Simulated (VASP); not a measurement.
# AsSe2 (Fd-3m) in VASP: further runs

The runs below take AsSe2 through single point, relaxation of cell and atoms, with PBE.

Program: VASP 6.6.1. These are calculated values, not measurements. Logs are shortened: lines on timing, memory, paths and dates and some standing lists are left out, and cuts for length are marked.

**1. The cell of the first run**

It takes space group Fd-3m (No. 227, cubic). Conventional cell: a = 7.995 Å, b = 7.995 Å, c = 7.995 Å, α = 90.00°, β = 90.00°, γ = 90.00°. Within 4.4 Å of As (site symmetry -43m) lie 12 Se at 3.31 Å and 4 As at 3.46 Å. Se (site symmetry -3m) has 6 Se at 2.83 Å and 6 As at 3.31 Å within 3.7 Å.

The cell was generated, and may not be a known phase.

**2. Single point, PBE**

Input file INCAR:

```
SYSTEM = AsSe2
ALGO = Normal
EDIFF = 1E-6
ENCUT = 520
GGA = PE
ISIF = 2
ISMEAR = 0
LASPH = .True.
LCHARG = .False.
LREAL = .False.
LWAVE = .False.
NBANDS = 26
NELM = 60
PREC = Accurate
SIGMA = 0.1
```

Input file KPOINTS:

```
k-points
0
Gamma
  8 8 8
  0 0 0
```

Input file POSCAR:

```
AsSe2
1.0
    0.0000000000      3.9975940677      3.9975940677
    3.9975940677      0.0000000000      3.9975940677
    3.9975940677      3.9975940677      0.0000000000
As Se
2 4
Direct
    0.0000000000      0.0000000000      0.0000000000
    0.2500000000      0.2500000000      0.2500000000
    0.6250000000      0.1250000000      0.6250000000
    0.6250000000      0.6250000000      0.1250000000
    0.1250000000      0.6250000000      0.6250000000
    0.6250000000      0.6250000000      0.6250000000
```

Potentials or basis: VASP PAW PBE potentials, release 64 (As, Se).

The run is started by

```console
$ cat potpaw_PBE.64/As/POTCAR potpaw_PBE.64/Se/POTCAR > POTCAR
$ mpirun -np 1 vasp_std > vasp.out
```

OUTCAR:

```text
SYSTEM = AsSe2
   EDIFF = 1E-6
   ENCUT = 520
   GGA = PE
   ISIF = 2
   ISMEAR = 0
   LASPH = .True.
   LREAL = .False.
   NELM = 60
   PREC = Accurate

 ion  position               nearest neighbor table
   1  0.000  0.000  0.000-
   2  0.250  0.250  0.250-
   3  0.625  0.125  0.625-
   4  0.625  0.625  0.125-
   5  0.125  0.625  0.625-
   6  0.625  0.625  0.625-

  LATTYP: Found a face centered cubic cell.
 ALAT       =     7.9951881354

  Lattice vectors:

 A1 = (   0.0000000000,   3.9975940677,   3.9975940677)
 A2 = (   3.9975940677,   0.0000000000,   3.9975940677)
 A3 = (   3.9975940677,   3.9975940677,   0.0000000000)

Analysis of symmetry for initial positions (statically):
=====================================================================
 Subroutine PRICEL returns:
 Original cell was already a primitive cell.

 Routine SETGRP: Setting up the symmetry group for a
 face centered cubic supercell.

 Subroutine GETGRP returns: Found 48 space group operations
 (whereof 24 operations were pure point group operations)
 out of a pool of 48 trial point group operations.

The static configuration has the point symmetry T_d .
 The point group associated with its full space group is O_h .

Analysis of symmetry for dynamics (positions and initial velocities):
=====================================================================
 Subroutine PRICEL returns:
 Original cell was already a primitive cell.

 Routine SETGRP: Setting up the symmetry group for a
 face centered cubic supercell.

 Subroutine GETGRP returns: Found 48 space group operations
 (whereof 24 operations were pure point group operations)
 out of a pool of 48 trial point group operations.

The dynamic configuration has the point symmetry T_d .
 The point group associated with its full space group is O_h .

 Subroutine INISYM returns: Found 48 space group operations
 (whereof 24 operations are pure point group operations),
 and found     1 'primitive' translations

----------------------------------------------------------------------------------------

                                     Primitive cell

  volume of cell :     127.7692

  direct lattice vectors                    reciprocal lattice vectors
     0.000000000  3.997594068  3.997594068    -0.125075231  0.125075231  0.125075231
     3.997594068  0.000000000  3.997594068     0.125075231 -0.125075231  0.125075231
     3.997594068  3.997594068  0.000000000     0.125075231  0.125075231 -0.125075231

  length of vectors
     5.653451747  5.653451747  5.653451747     0.216636654  0.216636654  0.216636654

  position of ions in fractional coordinates (direct lattice)
     0.000000000  0.000000000  0.000000000
     0.250000000  0.250000000  0.250000000
     0.625000000  0.125000000  0.625000000
     0.625000000  0.625000000  0.125000000
     0.125000000  0.625000000  0.625000000
     0.625000000  0.625000000  0.625000000

  ion indices of the primitive-cell ions
   primitive index   ion index
                 1           1
                 2           2
                 3           3
                 4           4
                 5           5
                 6           6

----------------------------------------------------------------------------------------

 KPOINTS: k-points

Automatic generation of k-mesh.
 Grid dimensions read from file:
 generate k-points for:    8    8    8

 Generating k-lattice:

  Cartesian coordinates                     Fractional coordinates (reciprocal lattice)
    -0.015634404  0.015634404  0.015634404     0.125000000  0.000000000  0.000000000
     0.015634404 -0.015634404  0.015634404     0.000000000  0.125000000  0.000000000
     0.015634404  0.015634404 -0.015634404     0.000000000  0.000000000  0.125000000

  Length of vectors
     0.027079582  0.027079582  0.027079582

  Shift w.r.t. Gamma in fractional coordinates (k-lattice)
     0.000000000  0.000000000  0.000000000

 Subroutine IBZKPT returns following result:
 ===========================================

 Found     29 irreducible k-points:

 Following reciprocal coordinates:
            Coordinates               Weight
  0.000000  0.000000  0.000000      1.000000
  0.125000  0.000000  0.000000      8.000000
  0.250000  0.000000  0.000000      8.000000
  0.375000  0.000000  0.000000      8.000000
  0.500000  0.000000  0.000000      4.000000
  0.125000  0.125000  0.000000      6.000000
[... 16 lines left out ...]
  0.500000  0.250000  0.125000     48.000000
 -0.375000  0.250000  0.125000     24.000000
 [... further k-points ...]
   k-points           NKPTS =     29   k-points in BZ     NKDIM =     29   number of bands    NBANDS=     26
   number of dos      NEDOS =    301   number of ions     NIONS =      6
   total plane-waves  NPLWV =  74088
   dimension x,y,z NGX =    42 NGY =   42 NGZ =   42
   dimension x,y,z NGXF=    84 NGYF=   84 NGZF=   84
   ions per type =               2   4
   NGX,Y,Z   is equivalent  to a cutoff of  12.35, 12.35, 12.35 a.u.
   NGXF,Y,Z  is equivalent  to a cutoff of  24.70, 24.70, 24.70 a.u.
 SYSTEM =  AsSe2
   PREC   = accura    normal or accurate (medium, high low for compatibility)
   ISTART =      0    job   : 0-new  1-cont  2-samecut
   ICHARG =      2    charge: 1-file 2-atom 10-const
   ISPIN  =      1    spin polarized calculation?
   LNONCOLLINEAR =      F non collinear calculations
   LSORBIT =      F    spin-orbit coupling
   LASPH  =      T    aspherical Exc in radial PAW
   ENCUT  =  520.0 eV  38.22 Ry    6.18 a.u.  10.51 10.51 10.51*2*pi/ulx,y,z
   NELM   =     60;   NELMIN=  2; NELMDL= -5     # of ELM steps
   EDIFF  = 0.1E-05   stopping-criterion for ELM
   LREAL  =      F    real-space projection
   EDIFFG = 0.1E-04   stopping-criterion for IOM
   NSW    =      0    number of steps for IOM
   IBRION =     -1    ionic relax: 0-MD 1-quasi-New 2-CG
   NFREE  =      0    steps in history (QN), initial steepest desc. (CG)
   ISIF   =      2    stress and relaxation
   ISYM   =      2    0-nonsym 1-usesym 2-fastsym
   POTIM  = 0.5000    time-step for ionic-motion
   TEBEG  =    0.0;   TEEND  =   0.0 temperature during run
   PSTRESS=    0.0 pullay stress
   NELECT =      34.0000    total number of electrons
   NUPDOWN=      -1.0000    fix difference up-down
   EMIN   =  10.00;   EMAX   =-10.00  energy-range for DOS
   EFERMI =   0.00;   METHOD = LEGACY
   ISMEAR =     0;   SIGMA  =   0.10  broadening in eV -4-tet -1-fermi 0-gaus
   EFERMI_NEDOS =   21; number of points for ismear=-14 and -15
   IALGO  =     38    algorithm
   IMIX   =      4    mixing-type and parameters
     AMIX     =   0.40;   BMIX     =  1.00
     AMIX_MAG =   1.60;   BMIX_MAG =  1.00
  volume/ion in A,a.u.               =      21.29       143.70
  Fermi-wavevector in a.u.,A,eV,Ry     =   1.052994  1.989870 15.086082  1.108796
  Thomas-Fermi vector in A             =   2.188098
   LORBIT       =      0    0 simple, 1 ext, 2 COOP (PROOUT), +10 PAW based schemes
   GGA     = PE    functional components
   LHFCALC =     F    Hartree Fock is set to
   AEXX    =    0.0000 exact exchange contribution
   IVDW    =     0    specifies the selected vdW correction
   LEPSILON=     F    determine dielectric tensor
   LRPA    =     F    only Hartree local field effects (RPA)
 non-spin polarized calculation
 Gauss-broadening in eV      SIGMA  =   0.10
  energy-cutoff  :      520.00
  volume of cell :      127.77
 maximum number of plane-waves:      3479
   NGX = 21   NGY = 21   NGZ = 21

 number of electron      33.9999994 magnetization

 Free energy of the ion-electron system (eV)
  ---------------------------------------------------
  ext. energy  EPLUGINS =         0.00000000
  ---------------------------------------------------
  free energy    TOTEN  =       -18.04109910 eV

  energy without entropy =      -18.00663485  energy(sigma->0) =      -18.02386697

 E-fermi :   5.3067     XC(G=0): -10.3303

 val. band max:        5.2999882115   @ k =   0.3750   0.0000   0.0000
 cond. band min:       5.3074648072   @ k =   0.3750   0.2500   0.0000
 fundamental gap:      0.0074765956
 Fermi energy:         5.3067375848

 k-point     1 :       0.0000    0.0000    0.0000
  band No.  band energies     occupation
      1     -11.0000      2.00000
      2      -6.9674      2.00000
      3      -6.9674      2.00000
      4      -6.9674      2.00000
      5      -5.2210      2.00000
      6      -4.2670      2.00000
[... 18 lines left out ...]
     25      11.1612      0.00000
     26      12.6528      0.00000

 k-point     2 :       0.1250    0.0000    0.0000
  band No.  band energies     occupation
      1     -10.9229      2.00000
      2      -7.2388      2.00000
      3      -6.9829      2.00000
      4      -6.9829      2.00000
      5      -5.2690      2.00000
      6      -4.2673      2.00000
[... 18 lines left out ...]
     25      11.5716      0.00000
     26      12.9784      0.00000

 k-point     3 :       0.2500    0.0000    0.0000
  band No.  band energies     occupation
      1     -10.7027      2.00000
      2      -7.8510      2.00000
      3      -7.0192      2.00000
      4      -7.0192      2.00000
      5      -5.3357      2.00000
      6      -4.3542      2.00000
[... 18 lines left out ...]
     25      12.1309      0.00000
     26      13.4595      0.00000

 k-point     4 :       0.3750    0.0000    0.0000
  band No.  band energies     occupation
      1     -10.3940      2.00000
      2      -8.4806      2.00000
      3      -7.0544      2.00000
      4      -7.0544      2.00000
      5      -5.3584      2.00000
      6      -4.5106      2.00000
[... 18 lines left out ...]
     25      11.7843      0.00000
     26      12.8398      0.00000
[... 496 lines left out ...]
      1     -10.5056      2.00000
      2      -8.1476      2.00000
      3      -7.2017      2.00000
      4      -7.0716      2.00000
      5      -5.3319      2.00000
      6      -4.5590      2.00000
[... 18 lines left out ...]
     25      12.2627      0.00000
     26      12.9105      0.00000

 k-point    23 :       0.5000    0.2500    0.1250
  band No.  band energies     occupation
      1     -10.1967      2.00000
      2      -8.6399      2.00000
      3      -7.3238      2.00000
      4      -7.1182      2.00000
      5      -5.2379      2.00000
      6      -4.7457      2.00000
[... 18 lines left out ...]
     25      11.7823      0.00000
     26      12.5931      0.00000

 k-point    24 :      -0.3750    0.2500    0.1250
  band No.  band energies     occupation
      1      -9.9974      2.00000
      2      -8.9144      2.00000
      3      -7.3662      2.00000
      4      -7.1411      2.00000
      5      -5.1705      2.00000
      6      -4.8441      2.00000
[... 18 lines left out ...]
     25      11.5431      0.00000
     26      12.3294      0.00000

 [... further k-points ...]

------------------------ aborting loop because EDIFF is reached ----------------------------------------

  FORCE on cell =-STRESS in cart. coord.  units (eV):
  Direction    XX          YY          ZZ          XY          YZ          ZX
  --------------------------------------------------------------------------------------
  -------------------------------------------------------------------------------------
  Total       -0.0153813     -0.0153813     -0.0153813      0.0000000      0.0000000      0.0000000
  in kB       -0.1928763     -0.1928763     -0.1928763      0.0000000      0.0000000      0.0000000
  external PRESSURE =      -0.1928763 kB  Pullay stress =       0.0000000 kB

 VOLUME and BASIS-vectors are now :
 -----------------------------------------------------------------------------
  energy-cutoff  :      520.00
  volume of cell :      127.77
      direct lattice vectors                 reciprocal lattice vectors
     0.000000000  3.997594068  3.997594068    -0.125075231  0.125075231  0.125075231
     3.997594068  0.000000000  3.997594068     0.125075231 -0.125075231  0.125075231
     3.997594068  3.997594068  0.000000000     0.125075231  0.125075231 -0.125075231

 POSITION                                       TOTAL-FORCE (eV/Angst)
 -----------------------------------------------------------------------------------
      0.00000      0.00000      0.00000         0.000000      0.000000      0.000000
      1.99880      1.99880      1.99880        -0.000000     -0.000000     -0.000000
      2.99820      4.99699      2.99820         0.000000      0.000000      0.000000
      2.99820      2.99820      4.99699         0.000000      0.000000     -0.000000
      4.99699      2.99820      2.99820         0.000000      0.000000      0.000000
      4.99699      4.99699      4.99699         0.000000      0.000000      0.000000
 -----------------------------------------------------------------------------------
    total drift:                                0.000000      0.000000      0.000000

  FREE ENERGIE OF THE ION-ELECTRON SYSTEM (eV)
  ---------------------------------------------------
  free  energy   TOTEN  =       -18.0410990984 eV

  energy  without entropy=      -18.0066348495  energy(sigma->0) =      -18.02386697
```

Run time: 75 s. Hardware: 1 thread of AMD EPYC 7R13 (Zen 3), shared host; peak memory 0.25 GiB.

What came out:

```
Free energy            : -18.0411 eV
Pressure               : 0.0 GPa
Band gap on the k mesh : zero (bands 17 and 18 overlap by 1.54 eV)
```

[end of part 1 of 2]

The gap in the log of VASP goes by the Fermi energy; the results here count the filled bands.